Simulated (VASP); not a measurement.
# InAs (F-43m) in VASP: single point with LDA

Aim: the single point of InAs with LDA.

Everything below comes from runs of VASP 6.6.1. Logs are shortened: lines on timing, memory, paths and dates and some standing lists are left out, and cuts for length are marked.

### Step 1. The cell of the first run

It takes space group F-43m (No. 216, cubic). Conventional cell: a = 6.026 Å, b = 6.026 Å, c = 6.026 Å, α = 90.00°, β = 90.00°, γ = 90.00°. Within 3.4 Å of In (site symmetry -43m) lie 4 As at 2.61 Å. Within 3.4 Å of As (site symmetry -43m) lie 4 In at 2.61 Å.

### Step 2. Single point, LDA

File INCAR:

```
SYSTEM = InAs
PREC = Accurate ; ENCUT = 500
EDIFF = 1E-6 ; ISMEAR = 0
SIGMA = 0.1 ; LREAL = .FALSE.
LASPH = .TRUE. ; NELM = 120
ALGO = Normal ; ISIF = 2
LWAVE = .FALSE. ; LCHARG = .TRUE.
GGA = CA ; LELF = .TRUE.
LVHAR = .TRUE. ; NBANDS = 16
GGA_COMPAT = .FALSE.
```

File KPOINTS:

```
Automatic mesh
0
G
  12 12 12
  0 0 0
```

File POSCAR:

```
InAs
1.0
    0.0000000000      3.0129536351      3.0129536351
    3.0129536351      0.0000000000      3.0129536351
    3.0129536351      3.0129536351      0.0000000000
In As
1 1
Direct
    0.0000000000      0.0000000000      0.0000000000
    0.2500000000      0.2500000000      0.2500000000
```

Potentials or basis: VASP PAW LDA potentials, release 64 (In_d, As).

Run with:

```
cat potpaw_LDA.64/In_d/POTCAR potpaw_LDA.64/As/POTCAR > POTCAR
mpirun -np 1 vasp_std > vasp.out
```

OUTCAR:

```text
SYSTEM = InAs
   PREC = Accurate
   ENCUT = 500
   EDIFF = 1E-6
   ISMEAR = 0
   LREAL = .FALSE.
   LASPH = .TRUE.
   NELM = 120
   ISIF = 2
   GGA = CA

 ion  position               nearest neighbor table
   1  0.000  0.000  0.000-   2 2.61   2 2.61   2 2.61   2 2.61
   2  0.250  0.250  0.250-   1 2.61   1 2.61   1 2.61   1 2.61

  LATTYP: Found a face centered cubic cell.
 ALAT       =     6.0259072702

  Lattice vectors:

 A1 = (   0.0000000000,   3.0129536351,   3.0129536351)
 A2 = (   3.0129536351,   0.0000000000,   3.0129536351)
 A3 = (   3.0129536351,   3.0129536351,   0.0000000000)

Analysis of symmetry for initial positions (statically):
=====================================================================
 Subroutine PRICEL returns:
 Original cell was already a primitive cell.

 Routine SETGRP: Setting up the symmetry group for a
 face centered cubic supercell.

 Subroutine GETGRP returns: Found 24 space group operations
 (whereof 24 operations were pure point group operations)
 out of a pool of 48 trial point group operations.

The static configuration has the point symmetry T_d .

Analysis of symmetry for dynamics (positions and initial velocities):
=====================================================================
 Subroutine PRICEL returns:
 Original cell was already a primitive cell.

 Routine SETGRP: Setting up the symmetry group for a
 face centered cubic supercell.

 Subroutine GETGRP returns: Found 24 space group operations
 (whereof 24 operations were pure point group operations)
 out of a pool of 48 trial point group operations.

The dynamic configuration has the point symmetry T_d .

 Subroutine INISYM returns: Found 24 space group operations
 (whereof 24 operations are pure point group operations),
 and found     1 'primitive' translations

----------------------------------------------------------------------------------------

                                     Primitive cell

  volume of cell :      54.7025

  direct lattice vectors                    reciprocal lattice vectors
     0.000000000  3.012953635  3.012953635    -0.165950114  0.165950114  0.165950114
     3.012953635  0.000000000  3.012953635     0.165950114 -0.165950114  0.165950114
     3.012953635  3.012953635  0.000000000     0.165950114  0.165950114 -0.165950114

  length of vectors
     4.260959894  4.260959894  4.260959894     0.287434029  0.287434029  0.287434029

  position of ions in fractional coordinates (direct lattice)
     0.000000000  0.000000000  0.000000000
     0.250000000  0.250000000  0.250000000

[... 77 lines left out ...]
   LREAL  =      F    real-space projection
   EDIFFG = 0.1E-04   stopping-criterion for IOM
   NSW    =      0    number of steps for IOM
   IBRION =     -1    ionic relax: 0-MD 1-quasi-New 2-CG
   NFREE  =      0    steps in history (QN), initial steepest desc. (CG)
   ISIF   =      2    stress and relaxation
   ISYM   =      2    0-nonsym 1-usesym 2-fastsym
   POTIM  = 0.5000    time-step for ionic-motion
   TEBEG  =    0.0;   TEEND  =   0.0 temperature during run
   PSTRESS=    0.0 pullay stress
   NELECT =      18.0000    total number of electrons
   NUPDOWN=      -1.0000    fix difference up-down
   EMIN   =  10.00;   EMAX   =-10.00  energy-range for DOS
   EFERMI =   0.00;   METHOD = LEGACY
   ISMEAR =     0;   SIGMA  =   0.10  broadening in eV -4-tet -1-fermi 0-gaus
   EFERMI_NEDOS =   21; number of points for ismear=-14 and -15
   IALGO  =     38    algorithm
   IMIX   =      4    mixing-type and parameters
     AMIX     =   0.40;   BMIX     =  1.00
     AMIX_MAG =   1.60;   BMIX_MAG =  1.00
  volume/ion in A,a.u.               =      27.35       184.58
  Fermi-wavevector in a.u.,A,eV,Ry     =   1.130221  2.135807 17.380063  1.277399
  Thomas-Fermi vector in A             =   2.266916
   LORBIT       =      0    0 simple, 1 ext, 2 COOP (PROOUT), +10 PAW based schemes
   GGA     = CA    functional components
   LHFCALC =     F    Hartree Fock is set to
   AEXX    =    0.0000 exact exchange contribution
   IVDW    =     0    specifies the selected vdW correction
   LEPSILON=     F    determine dielectric tensor
   LRPA    =     F    only Hartree local field effects (RPA)
 non-spin polarized calculation
 Gauss-broadening in eV      SIGMA  =   0.10
  energy-cutoff  :      500.00
  volume of cell :       54.70
 maximum number of plane-waves:      1411
   NGX = 15   NGY = 15   NGZ = 15

 number of electron      17.9999992 magnetization

 Free energy of the ion-electron system (eV)
  ---------------------------------------------------
  ext. energy  EPLUGINS =         0.00000000
  ---------------------------------------------------
  free energy    TOTEN  =        -9.02983925 eV

  energy without entropy =       -9.02969014  energy(sigma->0) =       -9.02976470

 E-fermi :   4.5028     XC(G=0):  -9.4573

 val. band max:        4.4452403449   @ k =   0.0000   0.0000   0.0000
 cond. band min:       5.1885794403   @ k =   0.0833   0.0000   0.0000
 fundamental gap:      0.7433390954
 Fermi energy:         4.5027952707

 k-point     1 :       0.0000    0.0000    0.0000
  band No.  band energies     occupation
      1      -9.9334      2.00000
      2      -9.9334      2.00000
      3      -9.9334      2.00000
      4      -9.8003      2.00000
      5      -9.8003      2.00000
      6      -7.5375      2.00000
[... 433 lines left out ...]
      3      -9.8872      2.00000
      4      -9.7999      2.00000
      5      -9.7940      2.00000
      6      -5.8700      2.00000
[... 8 lines left out ...]
     15      14.1245      0.00000
     16      14.4990      0.00000

 [... further k-points ...]

------------------------ aborting loop because EDIFF is reached ----------------------------------------

  FORCE on cell =-STRESS in cart. coord.  units (eV):
  Direction    XX          YY          ZZ          XY          YZ          ZX
  --------------------------------------------------------------------------------------
  -------------------------------------------------------------------------------------
  Total        0.0505324      0.0505324      0.0505324     -0.0000000     -0.0000000      0.0000000
  in kB        1.4800392      1.4800392      1.4800392     -0.0000000     -0.0000000      0.0000000
  external PRESSURE =       1.4800392 kB  Pullay stress =       0.0000000 kB

 VOLUME and BASIS-vectors are now :
 -----------------------------------------------------------------------------
  energy-cutoff  :      500.00
  volume of cell :       54.70
      direct lattice vectors                 reciprocal lattice vectors
     0.000000000  3.012953635  3.012953635    -0.165950114  0.165950114  0.165950114
     3.012953635  0.000000000  3.012953635     0.165950114 -0.165950114  0.165950114
     3.012953635  3.012953635  0.000000000     0.165950114  0.165950114 -0.165950114

 POSITION                                       TOTAL-FORCE (eV/Angst)
 -----------------------------------------------------------------------------------
      0.00000      0.00000      0.00000         0.000000      0.000000      0.000000
      1.50648      1.50648      1.50648        -0.000000     -0.000000     -0.000000
 -----------------------------------------------------------------------------------
    total drift:                               -0.000000     -0.000000     -0.000000

  FREE ENERGIE OF THE ION-ELECTRON SYSTEM (eV)
  ---------------------------------------------------
  free  energy   TOTEN  =        -9.0298392537 eV

  energy  without entropy=       -9.0296901448  energy(sigma->0) =       -9.02976470
```

stdout:

```text
POSCAR found type information on POSCAR InAs
 POSCAR found :  2 types and       2 ions
 scaLAPACK will be used
 LDA part: xc-table for (Slater(with rela. corr.)+CA(PZ))
 , standard interpolation
 POSCAR, INCAR and KPOINTS ok, starting setup
 FFT: planning ... GRIDC
 FFT: planning ... GRID_SOFT
 FFT: planning ... GRID
 WAVECAR not read
 entering main loop
```

Wall time 28 s (1 thread of Intel Xeon 8481C, shared host); peak memory 0.19 GiB.

Results:

```
Free energy            : -9.0298 eV
Pressure               : 0.1 GPa
Band gap on the k mesh : zero (filled and empty bands touch)
```

Caveat: semilocal functionals underestimate gaps, and a narrow one can read as zero; spin-orbit coupling is left out, which moves the levels of the heavy elements.

The gap in the log of VASP goes by the Fermi energy; the results here count the filled bands.